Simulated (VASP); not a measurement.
A run of VASP 6.6.1 is set up as follows.

INCAR

```
PREC = Accurate
ENCUT = 520
EDIFF = 1E-6
ISMEAR = -1
SIGMA = 0.05
LREAL = Auto
LASPH = T
NELM = 120
ALGO = Normal
ISIF = 2
LWAVE = F
LCHARG = T
GGA = PE
LELF = T
LVHAR = T
NBANDS = 231
NELECT = 384.0
ISYM = 0
GGA_COMPAT = F
```

KPOINTS

```
Automatic mesh
0
Gamma
  1 1 1
  0.25 0.25 0.25
```

Contents of POSCAR:

```
Si23O48
1.0
    8.3886930000      0.0000000000      0.0000000000
    0.0000000000      8.3886930000      0.0000000000
    0.0000000000      0.0000000000      8.0356430000
Si O
23 48
Direct
    0.9983600000      0.9984900000      0.9993200000
    0.9971000000      0.9972400000      0.3287700000
    0.9974700000      0.9976000000      0.6712200000
    0.0019100000      0.5009100000      0.9996800000
    0.9989000000      0.5004000000      0.3329800000
    0.9998600000      0.5009200000      0.6663800000
    0.5007800000      0.0020400000      0.9996800000
    0.5002800000      0.9990400000      0.3329800000
    0.5008100000      0.9999800000      0.6663900000
    0.5022100000      0.5023300000      0.9995800000
    0.4566300000      0.4567900000      0.4571800000
    0.2497100000      0.2498400000      0.1605700000
    0.2373100000      0.2374300000      0.5011200000
    0.2570100000      0.2571400000      0.8274100000
    0.2601800000      0.7408500000      0.1649400000
    0.2471300000      0.7554700000      0.5003100000
    0.2610900000      0.7404800000      0.8353700000
    0.7407100000      0.2603000000      0.1649400000
    0.7553400000      0.2472600000      0.5003000000
    0.7403500000      0.2612100000      0.8353700000
    0.7465800000      0.7467000000      0.1712000000
    0.7459400000      0.7460600000      0.5017500000
    0.7467700000      0.7468900000      0.8300600000
    0.1537900000      0.1539100000      0.9966400000
    0.1504300000      0.1505500000      0.3292100000
    0.1492500000      0.1493600000      0.6691300000
    0.1445300000      0.6579800000      0.0008000000
    0.1484900000      0.6561600000      0.3332000000
    0.1487400000      0.6566300000      0.6667300000
    0.6578600000      0.1446400000      0.0008000000
    0.6560500000      0.1485800000      0.3331900000
    0.6565400000      0.1488200000      0.6667400000
    0.6559900000      0.6561000000      0.0013400000
    0.6602000000      0.6602900000      0.3358500000
    0.6616900000      0.6617800000      0.6669000000
    0.3449800000      0.3451200000      0.9986500000
    0.3407700000      0.3408900000      0.3419800000
    0.3426600000      0.3428300000      0.6447800000
    0.3433700000      0.8579900000      0.0007500000
    0.3426300000      0.8545800000      0.3308600000
    0.3428100000      0.8551000000      0.6688500000
    0.8578500000      0.3435100000      0.0007400000
    0.8544100000      0.3427800000      0.3308800000
    0.8549600000      0.3429500000      0.6688300000
    0.8458300000      0.8459700000      0.0004400000
    0.8507200000      0.8508500000      0.3341000000
    0.8519000000      0.8520400000      0.6662200000
    0.1022000000      0.4044700000      0.1674900000
    0.0942500000      0.4003100000      0.4982700000
    0.1028300000      0.4055000000      0.8305700000
    0.0969000000      0.9034700000      0.1652900000
    0.0976400000      0.9064100000      0.4994500000
    0.0968800000      0.9027600000      0.8346300000
    0.5988500000      0.3976500000      0.1600100000
    0.6223600000      0.3935300000      0.5027800000
    0.6016700000      0.3975800000      0.8477200000
    0.5943400000      0.9039900000      0.1667700000
    0.5960800000      0.9062900000      0.4999600000
    0.5945400000      0.9046100000      0.8337700000
    0.4043500000      0.1023300000      0.1674800000
    0.4002100000      0.0943900000      0.4982800000
    0.4053800000      0.1029700000      0.8305700000
    0.3975400000      0.5989800000      0.1600100000
    0.3935300000      0.6226000000      0.5027500000
    0.3974800000      0.6018000000      0.8477200000
    0.9033600000      0.0970500000      0.1652900000
    0.9063000000      0.0977900000      0.4994500000
    0.9026600000      0.0970100000      0.8346300000
    0.9038800000      0.5944800000      0.1667700000
    0.9061800000      0.5962200000      0.4999600000
    0.9045000000      0.5946800000      0.8337700000
```

Potentials or basis: VASP PAW PBE potentials, release 64 (Si, O).

The run is started by

```bash
$ cat potpaw_PBE.64/Si/POTCAR potpaw_PBE.64/O/POTCAR > POTCAR
$ mpirun -np 1 vasp_std > vasp.out
```

(1) What does it give for the largest force?

Results:

(1) 0.160 eV/Å.

Caveat: the cell carries a net charge on a neutralising background, which shifts energy and pressure.

Run time: the PBE single point behind this (71 atoms in its input) took 19 min of wall time on one MPI rank of AMD EPYC 9755. The host was shared, so the time is rough.
